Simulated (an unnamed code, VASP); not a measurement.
Two plane-wave programs on NaCl

File POSCAR:

```
NaCl
1.0
    3.5021900000      0.0000000000      0.0000000000
    0.0000000000      3.5021900000      0.0000000000
    0.0000000000      0.0000000000      3.5021900000
Cl Na
1 1
Direct
    0.5000000000      0.5000000000      0.5000000000
    0.0000000000      0.0000000000      0.0000000000
```

INCAR.step1

```
SYSTEM = NaCl
  PREC = Accurate
  ENCUT = 520
  EDIFF = 1E-5
  ISMEAR = -1
  SIGMA = 0.05
  LREAL = .False.
  LASPH = .True.
  NELM = 80
  ALGO = Normal
  ISIF = 2
  LWAVE = .True.
  LCHARG = .False.
  NBANDS = 14
  GGA = PE
```

File INCAR.step2:

```
SYSTEM = NaCl
  PREC = Accurate
  ENCUT = 520
  EDIFF = 1E-6
  ISMEAR = -1
  SIGMA = 0.05
  LREAL = .False.
  LASPH = .True.
  NELM = 80
  ALGO = Normal
  ISIF = 2
  LWAVE = .False.
  LCHARG = .False.
  GGA = PE
  LHFCALC = .True.
  AEXX = 0.25
  PRECFOCK = Normal
  NBANDS = 14
  ISTART = 1
```

Contents of KPOINTS:

```
regular mesh
0
Gamma
  4 4 4
  0 0 0
```

Contents of input.yaml:

```yaml
crystal:
  lattice:
    - [3.50219, 0.0, 0.0]
    - [0.0, 3.50219, 0.0]
    - [0.0, 0.0, 3.50219]
  atoms:
    - { symbol: Cl, position: [0.5, 0.5, 0.5] }
    - { symbol: Na, position: [0.0, 0.0, 0.0] }
hamiltonian:
  xc: pbe0
  pseudopotentials: { kind: paw }
kpoints:
  mp_grid: { grid: [4, 4, 4] }
  band_path:
    path:
      - [[0.0, 0.0, 0.0], [0.0, 0.5, 0.0], [0.5, 0.5, 0.0], [0.0, 0.0, 0.0], [0.5, 0.5, 0.5], [0.0, 0.5, 0.0]]
      - [[0.5, 0.5, 0.0], [0.5, 0.5, 0.5]]
    npoints: 4
scf:
  occupations: { method: fermi_dirac, width: 0.05 }
  n_extra_bands: 6
output:
  forces: true
  stress: true
  eigenvalues: true
  fatbands: false
```

Alike in both runs: functional PBE0; k mesh 4 × 4 × 4; occupations fermi-dirac, width 0.05 eV; no spin polarisation.

|  | VASP | unnamed code |
| --- | --- | --- |
| version | VASP 6.6.1 | unnamed code |
| potentials or method | VASP PAW PBE potentials, release 64 (Cl, Na_pv) | unnamed-code PAW |
| plane-wave cutoff (eV) | 520 | 420 |
| valence electrons in the cell | 14 | 16 |
| task | single point | band structure |

```csv
,VASP,unnamed code,unnamed code less VASP
gap on the k mesh at the Fermi level (eV),6.03,6.02,-0.015
least direct gap on the mesh (eV),6.57,6.55,-0.015
pressure (GPa),-0.5,-0.4,+0.08
```

VASP's potentials hold 14 valence electrons a cell and the unnamed code's 16, so a difference there can come from the potentials and not from the codes.

The k mesh is coarse, so the values compare programs but aren't converged.

How long it took:

|  | VASP | unnamed code |
| --- | --- | --- |
| wall time | not given | 52 s |
| run on | 1 core | 2 threads |
| processor | AMD EPYC 9R14 (Zen 4) | Intel Xeon at 2.7 GHz |
| launch command | `mpirun -np 1 vasp_std > vasp.out` | `dft run input.yaml --threads 2 --pin off --max-ram 5632MiB --backend cpu --events-out ev --progress --plain --runs-dir out` |

Each time is that of a single run on a host shared with other jobs, which can slow it. A time includes anything else that the run computed. The unnamed code was a development build. These times show the scale of the cost.
